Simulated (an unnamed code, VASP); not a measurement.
# Hf2ZrSe6: VASP beside the unnamed code

```
CELL_PARAMETERS angstrom
-3.27489 5.67227 0.00000
-6.54977 0.00000 0.00000
-3.27489 1.89076 6.99733
ATOMIC_POSITIONS crystal
Zr 0.50000 0.50000 0.50000
Hf 0.16666 0.16666 0.50001
Hf 0.83334 0.83334 0.49999
Se 0.23961 0.57517 0.27447
Se 0.57517 0.91075 0.27447
Se 0.91075 0.23961 0.27447
Se 0.08925 0.76039 0.72553
Se 0.42483 0.08925 0.72553
Se 0.76039 0.42483 0.72553
```

Alike in both runs: task single point; functional PBE; k mesh 4 × 4 × 4; occupations gaussian, width 0.1 eV; no spin polarisation.

|  | VASP | unnamed code |
| --- | --- | --- |
| version | VASP 6.6.1 | unnamed code |
| potentials or method | VASP PAW PBE potentials, release 64 (Zr_sv, Hf_pv, Se) | scalar-relativistic, plane waves, PAW |
| plane-wave cutoff (eV) | 500 | 420 |
| valence electrons in the cell | 68 | 160 |

```csv
,VASP,unnamed code,unnamed code less VASP
gap on the k mesh at the Fermi level (eV),0.50,0.50,-0.006
least direct gap on the mesh (eV),1.29,1.30,+0.006
pressure (GPa),-0.2,0.0,+0.16
rms of the force components (eV/Å),0.017,0.001,-0.0154
```

Atom by atom the forces differ by 0.018 eV/Å (rms over components). VASP's potentials hold 68 valence electrons a cell and the unnamed code's 160, so a difference there can come from the potentials and not from the codes.

Spin-orbit coupling is off throughout.

How long it took:

- unnamed code: 2.9 s of wall time on 4 threads of an Intel Xeon 6975P-C (Granite Rapids), started by `dft run input.yaml --threads 4 --pin off --max-ram 8192MiB --backend cpu --events-out ev --progress --plain --runs-dir out`.

Each time is that of a single run on a host shared with other jobs, which can slow it. A run may also have computed things that aren't shown. The unnamed code was a development build.
